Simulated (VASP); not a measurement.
# C (Fmmm) in VASP: notebook, part 2 of 2

VASP 6.6.1.

## Step 4: Single point, r2SCAN (strain -0.0300 x Voigt [1, 0, 0, 0, 0, 0])

POSCAR reads:

```
C
1.0
    0.0000000000      2.1267565393      3.5617636578
    1.1910835682      0.0000000000      3.5617636578
    1.1910835682      2.1267565393      0.0000000000
C
2
Direct
    0.1667039277      0.8332960723      0.1667039277
    0.8332960723      0.1667039277      0.8332960723
```

INCAR.step1 reads:

```
PREC     = Accurate       # precision mode
ENCUT    = 520            # plane-wave cutoff, eV
ISMEAR   = 0              # smearing method
SIGMA    = 0.05           # smearing width, eV
LREAL    = F              # projectors in reciprocal space
LASPH    = T              # aspherical terms in the spheres
NELM     = 60             # most SCF steps
NBANDS   = 11             # bands
GGA      = PE             # functional
ALGO     = Normal         # electronic algorithm
EDIFF    = 1E-4           # SCF threshold, eV
LWAVE    = T              # write WAVECAR
LCHARG   = F              # write CHGCAR
```

INCAR.step2 reads:

```
PREC     = Accurate       # precision mode
ENCUT    = 520            # plane-wave cutoff, eV
EDIFF    = 1E-7           # SCF threshold, eV
ISMEAR   = 0              # smearing method
SIGMA    = 0.05           # smearing width, eV
LREAL    = F              # projectors in reciprocal space
LASPH    = T              # aspherical terms in the spheres
NELM     = 60             # most SCF steps
ALGO     = Normal         # electronic algorithm
ISIF     = 2              # what is computed and relaxed
LWAVE    = F              # write WAVECAR
LCHARG   = T              # write CHGCAR
METAGGA  = R2SCAN         # meta-GGA
LMIXTAU  = T            
LELF     = T              # ELF
LVHAR    = T            
NBANDS   = 11             # bands
ISTART   = 1
```

KPOINTS reads:

```
Automatic mesh
0
Gamma
  14 14 14
```

Potentials or basis: VASP PAW PBE potentials, release 64 (C).

On the command line:

```sh
$ cat potpaw_PBE.64/C/POTCAR > POTCAR
$ cp INCAR.step1 INCAR
$ mpirun -np 1 vasp_std > vasp.out
$ cp INCAR.step2 INCAR
$ mpirun -np 1 vasp_std > vasp.out
```

OUTCAR:

```text
PREC = Accurate
   ENCUT = 520
   EDIFF = 1E-7
   ISMEAR = 0
   LREAL = F
   LASPH = T
   NELM = 60
   ISIF = 2
   METAGGA = R2SCAN
   ISTART = 1

 ion  position               nearest neighbor table
   1  0.167  0.833  0.167-   2 1.39   2 1.39   2 1.42
   2  0.833  0.167  0.833-   1 1.39   1 1.39   1 1.42

  LATTYP: Found a face centered orthorhombic cell.
 ALAT       =     2.3821671364
 B/A-ratio  =     1.7855645028
 C/A-ratio  =     2.9903558011

  Lattice vectors:

 A1 = (   0.0000000000,   2.1267565393,   3.5617636578)
 A2 = (   1.1910835682,   0.0000000000,   3.5617636578)
 A3 = (   1.1910835682,   2.1267565393,   0.0000000000)

Analysis of symmetry for initial positions (statically):
=====================================================================
 Subroutine PRICEL returns:
 Original cell was already a primitive cell.

 Routine SETGRP: Setting up the symmetry group for a
 face centered orthorhombic supercell.

 Subroutine GETGRP returns: Found  8 space group operations
 (whereof  8 operations were pure point group operations)
 out of a pool of  8 trial point group operations.

The static configuration has the point symmetry D_2h.

Analysis of symmetry for dynamics (positions and initial velocities):
=====================================================================
 Subroutine PRICEL returns:
 Original cell was already a primitive cell.

 Routine SETGRP: Setting up the symmetry group for a
 face centered orthorhombic supercell.

 Subroutine GETGRP returns: Found  8 space group operations
 (whereof  8 operations were pure point group operations)
 out of a pool of  8 trial point group operations.

The dynamic configuration has the point symmetry D_2h.

 Subroutine INISYM returns: Found  8 space group operations
 (whereof  8 operations are pure point group operations),
 and found     1 'primitive' translations

[... 120 lines left out ...]
   LHFCALC =     F    Hartree Fock is set to
   AEXX    =    0.0000 exact exchange contribution
   IVDW    =     0    specifies the selected vdW correction
   LEPSILON=     F    determine dielectric tensor
   LRPA    =     F    only Hartree local field effects (RPA)
 non-spin polarized calculation
 Gauss-broadening in eV      SIGMA  =   0.05
  energy-cutoff  :      520.00
  volume of cell :       18.04
 maximum number of plane-waves:       502
   NGX = 15   NGY = 13   NGZ =  9

 number of electron       8.0000000 magnetization

 Free energy of the ion-electron system (eV)
  ---------------------------------------------------
  ext. energy  EPLUGINS =         0.00000000
  ---------------------------------------------------
  free energy    TOTEN  =       -19.81179912 eV

  energy without entropy =      -19.81179912  energy(sigma->0) =      -19.81179912

 E-fermi :   4.2416     XC(G=0): -10.8122

 val. band max:        4.0483496111   @ k =   0.5000  -0.1429   0.3571
 cond. band min:       5.0061968656   @ k =  -0.1429   0.2143   0.2857
 fundamental gap:      0.9578472545
 Fermi energy:         4.2415702842

 k-point     1 :       0.0000    0.0000    0.0000
  band No.  band energies     occupation
      1     -16.8700      2.00000
      2      -3.2394      2.00000
      3       1.1762      2.00000
      4       1.3517      2.00000
      5       8.1998      0.00000
      6      13.0102      0.00000
      7      13.9074      0.00000
      8      17.5507      0.00000
      9      18.9891      0.00000
     10      29.0708      0.00000
     11      29.3450      0.00000
[... 309 lines left out ...]
 k-point    24 :       0.2857    0.1429    0.0000
  band No.  band energies     occupation
      1     -16.2677      2.00000
      2      -3.2196      2.00000
      3      -0.5796      2.00000
      4       0.1826      2.00000
      5      10.5723      0.00000
      6      13.5179      0.00000
      7      15.4927      0.00000
      8      15.7086      0.00000
      9      20.0277      0.00000
     10      26.0174      0.00000
     11      30.1646      0.00000

 [... further k-points ...]

------------------------ aborting loop because EDIFF is reached ----------------------------------------

  FORCE on cell =-STRESS in cart. coord.  units (eV):
  Direction    XX          YY          ZZ          XY          YZ          ZX
  --------------------------------------------------------------------------------------
  -------------------------------------------------------------------------------------
  Total        4.0633360      0.6986532     -0.0196153      0.0000000      0.0000000      0.0000000
  in kB      360.7764779     62.0321924     -1.7416068      0.0000000      0.0000000      0.0000000
  external PRESSURE =     140.3556879 kB  Pullay stress =       0.0000000 kB

 VOLUME and BASIS-vectors are now :
 -----------------------------------------------------------------------------
  energy-cutoff  :      520.00
  volume of cell :       18.04
      direct lattice vectors                 reciprocal lattice vectors
     0.000000000  2.126756539  3.561763658    -0.419785826  0.235099783  0.140379893
     1.191083568  0.000000000  3.561763658     0.419785826 -0.235099783  0.140379893
     1.191083568  2.126756539  0.000000000     0.419785826  0.235099783 -0.140379893

 POSITION                                       TOTAL-FORCE (eV/Angst)
 -----------------------------------------------------------------------------------
      1.19108      0.70908      3.56176         0.000000     -0.455094      0.000000
      1.19108      3.54444      3.56176         0.000000      0.455094      0.000000
 -----------------------------------------------------------------------------------
    total drift:                               -0.000000     -0.000000      0.000000

  FREE ENERGIE OF THE ION-ELECTRON SYSTEM (eV)
  ---------------------------------------------------
  free  energy   TOTEN  =       -19.8117991245 eV

  energy  without entropy=      -19.8117991245  energy(sigma->0) =      -19.81179912
```

OSZICAR.step1:

```text
N       E                     dE             d eps       ncg     rms          rms(c)
DAV:   1     0.102423708111E+01    0.10242E+01   -0.41010E+03  9590   0.645E+02
DAV:   2    -0.193438920279E+02   -0.20368E+02   -0.19442E+02 12225   0.122E+02
DAV:   3    -0.197967668859E+02   -0.45287E+00   -0.45204E+00 11791   0.148E+01
DAV:   4    -0.197985050042E+02   -0.17381E-02   -0.17380E-02 10968   0.112E+00
DAV:   5    -0.197985127089E+02   -0.77048E-05   -0.77047E-05 12046   0.676E-02    0.680E+00
DAV:   6    -0.187037656689E+02    0.10947E+01   -0.90524E-01 10692   0.563E+00    0.396E+00
DAV:   7    -0.183523923415E+02    0.35137E+00   -0.10571E+00 11012   0.610E+00    0.116E+00
DAV:   8    -0.183577898886E+02   -0.53975E-02   -0.28441E-02 10513   0.106E+00    0.152E-01
DAV:   9    -0.183574003445E+02    0.38954E-03   -0.87050E-04 11427   0.187E-01    0.706E-02
DAV:  10    -0.183574969577E+02   -0.96613E-04   -0.22319E-04 10487   0.104E-01
   1 F= -.18357497E+02 E0= -.18357497E+02  d E =-.132675E-13
```

Run time: 4 min. Hardware: 1 thread of Intel Xeon Platinum 8488C (Sapphire Rapids), shared host; peak memory 0.19 GiB.

Results:

```yaml
Free_energy: -19.8118 eV
Pressure: 14.0 GPa
Largest_force: 0.455 eV/Å
```

Forces on the atoms (eV/Å):
```
C    0.000 -0.455  0.000
C    0.000  0.455  0.000
```

Caveat: the cell differs from its parent crystal (strain -0.0300 x Voigt [1, 0, 0, 0, 0, 0]); the stress differs along the axes, from -0 to 36 GPa; the PAW data sets were made with another functional, which shifts forces and pressure a little.

## Step 5: Single point, r2SCAN (strain -0.0150 x Voigt [1, 0, 0, 0, 0, 0])

POSCAR reads:

```
C
1.0
    0.0000000000      2.1267565393      3.5617636578
    1.2095023862      0.0000000000      3.5617636578
    1.2095023862      2.1267565393      0.0000000000
C
2
Direct
    0.1667039277      0.8332960723      0.1667039277
    0.8332960723      0.1667039277      0.8332960723
```

INCAR.step1 reads:

```
SYSTEM = C
PREC     = Accurate       ! precision mode
ENCUT    = 520            ! plane-wave cutoff, eV
ISMEAR   = 0              ! smearing method
SIGMA    = 0.05           ! smearing width, eV
LREAL    = .False.        ! projectors in reciprocal space
LASPH    = .True.         ! aspherical terms in the spheres
NELM     = 100            ! most SCF steps
NBANDS   = 11             ! bands
GGA      = PE             ! functional
ALGO     = Normal         ! electronic algorithm
EDIFF    = 1E-4           ! SCF threshold, eV
LWAVE    = .True.         ! write WAVECAR
LCHARG   = .False.        ! write CHGCAR
```

INCAR.step2 reads:

```
SYSTEM = C
PREC     = Accurate       ! precision mode
ENCUT    = 520            ! plane-wave cutoff, eV
EDIFF    = 1E-6           ! SCF threshold, eV
ISMEAR   = 0              ! smearing method
SIGMA    = 0.05           ! smearing width, eV
LREAL    = .False.        ! projectors in reciprocal space
LASPH    = .True.         ! aspherical terms in the spheres
NELM     = 100            ! most SCF steps
ALGO     = Normal         ! electronic algorithm
ISIF     = 2              ! what is computed and relaxed
LWAVE    = .False.        ! write WAVECAR
LCHARG   = .True.         ! write CHGCAR
METAGGA  = R2SCAN         ! meta-GGA
LMIXTAU  = .True.       
LELF     = .True.         ! ELF
LVHAR    = .True.       
NBANDS   = 11             ! bands
ISTART   = 1
```

KPOINTS reads:

```
Automatic mesh
0
Gamma
  14 14 14
  0 0 0
```

On the command line:

```sh
$ cat potpaw_PBE.64/C/POTCAR > POTCAR
$ cp INCAR.step1 INCAR
$ mpirun -np 1 vasp_std > vasp.out
$ cp INCAR.step2 INCAR
$ mpirun -np 1 vasp_std > vasp.out
```

It took 3.6 min on 1 thread of Intel Xeon Platinum 8488C (Sapphire Rapids), shared host; peak memory 0.19 GiB.

Results (log left out):

```
Free energy   : -19.8587 eV
Pressure      : 7.0 GPa
Largest force : 0.204 eV/Å
```

Forces in eV/Å, atoms in the order of the input:
```
C    0.000 -0.204  0.000
C    0.000  0.204  0.000
```

Stress tensor (GPa, compression positive):
```
17.75  0.00  0.00
 0.00  3.44  0.00
 0.00  0.00 -0.13
```

Caveat: the cell differs from its parent crystal (strain -0.0150 x Voigt [1, 0, 0, 0, 0, 0]); the stress differs along the axes, from -0 to 18 GPa; the PAW data sets were made with another functional, which shifts forces and pressure a little.

## Step 6: Summary

```tsv
cell	pressure (GPa)	largest force (eV/Å)
a = 4.148, b = 3.744, c = 2.420 Å, angles 81.5, 63.2, 35.2°, 2 atoms	30.2	1.12
a = 4.148, b = 3.750, c = 2.429 Å, angles 81.3, 63.3, 35.4°, 2 atoms	21.7	0.76
a = 4.148, b = 3.756, c = 2.438 Å, angles 81.1, 63.4, 35.5°, 2 atoms	14.0	0.46
a = 4.148, b = 3.762, c = 2.447 Å, angles 80.9, 63.5, 35.6°, 2 atoms	7.0	0.20
```

Alike in all rows: task single point; level r2SCAN; potentials or basis VASP PAW PBE potentials, release 64 (C); no spin polarisation; k mesh 14 × 14 × 14; cutoff (eV) 520; smearing gaussian 0.05 eV.

Caveats: the PAW data sets were made with another functional, which shifts forces and pressure a little; the stress differs along the axes, from -0 to 78 GPa (at least some runs); the stress differs along the axes, from -0 to 56 GPa (at least some runs); the stress differs along the axes, from -0 to 36 GPa (at least some runs); the stress differs along the axes, from -0 to 18 GPa (at least some runs).

Absolute energies hang on the potentials; compare differences alone.
